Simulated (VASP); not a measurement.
BN, 2 atoms in the cell. The typed cell holds 2 atoms: a = 2.508 Å, b = 2.508 Å, c = 3.274 Å, α = 101.11°, β = 101.11°, γ = 119.81°. 

```yaml
Program: VASP 6.6.1
Task: single point
Functional: PBE0
Potentials_or_basis: VASP PAW PBE potentials, release 64 (B, N)
Cutoff: 520 eV
k_mesh: 6 × 6 × 4
Occupations: gaussian, width 0.01 eV
Spin: no spin polarisation
Dipole_correction: no
Grid_for_exact_exchange_PRECFOCK: Normal
Further_INCAR_settings: ALGO = Normal; EDIFF = 1e-06; NBANDS = 11
Share_of_exact_exchange: 0.25
```

Potentials or basis: VASP PAW PBE potentials, release 64 (B, N).

Launch:

```bash
$ cat potpaw_PBE.64/B/POTCAR potpaw_PBE.64/N/POTCAR > POTCAR
$ cp INCAR.step1 INCAR
$ mpirun -np 1 vasp_std > vasp.out
$ cp INCAR.step2 INCAR
$ mpirun -np 1 vasp_std > vasp.out
```

Hardware: 1 thread of Oxide Virtual Turin-like Processor, on a shared host.

Q: Estimate the wall time of this run.

A: It took 6.3 min on 1 thread of Oxide Virtual Turin-like Processor, with other jobs on the host, peak memory 0.1 GiB. Counts: k points 76.
